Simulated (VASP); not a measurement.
Write the native input for VASP 6.6.1 that does the following.

| Item | Value |
| --- | --- |
| Task | single point |
| Functional | PBE |
| Potentials or basis | VASP PAW PBE potentials, release 64 (Mg, Be, S) |
| Cutoff | 600 eV |
| k mesh | 4 × 4 × 3 |
| Occupations | gaussian, width 0.2 eV |
| Spin | no spin polarisation |
| Dipole correction | no |
| Further INCAR settings | ALGO = Normal; EDIFF = 1e-06; NBANDS = 28 |

The structure of Mg2BeS5 lies in POSCAR:

```
Mg2BeS5
1.0
    5.4953623018      0.0000000030      0.0000000000
   -2.7476811535      4.7591233549      0.0000000000
    0.0000000000      0.0000000000      7.6895625629
Mg Be S
2 1 5
Direct
    0.3333333333      0.6666666667      0.7247049009
    0.6666666667      0.3333333333      0.7247049009
    0.0000000000      0.0000000000      0.4602799463
    0.3333333333      0.6666666667      1.0240555635
    0.6666666667      0.3333333333      1.0240555635
    0.5000000000      0.0000000000      0.4736402417
    0.0000000000      0.5000000000      0.4736402417
    0.5000000000      0.5000000000      0.4736402417
```

The cell was generated, and may not be a known phase.

These files were run (other wordings do the same):

INCAR

```
ALGO = Normal ; EDIFF = 1E-6
ENCUT = 600 ; GGA = PE
GGA_COMPAT = F ; ISIF = 2
ISMEAR = 0 ; LASPH = T
LCHARG = F ; LREAL = F
LWAVE = F ; NBANDS = 28
NELM = 120 ; PREC = Accurate
SIGMA = 0.2
```

KPOINTS

```
k-points
0
Gamma
  4 4 3
```

Potentials or basis: VASP PAW PBE potentials, release 64 (Mg, Be, S).

The run is started by

```sh
$ cat potpaw_PBE.64/Mg/POTCAR potpaw_PBE.64/Be/POTCAR potpaw_PBE.64/S/POTCAR > POTCAR
$ mpirun -np 1 vasp_std > vasp.out
```

Results of the run:

The pressure is 0.1 GPa and the largest force is 0.052 eV/Å. The band gap on the k mesh is 0.18 eV (least direct gap 0.34 eV).

Run time: 100 s on 1 thread of Intel Xeon 8481C, with other jobs on the host, peak memory 0.4 GiB.
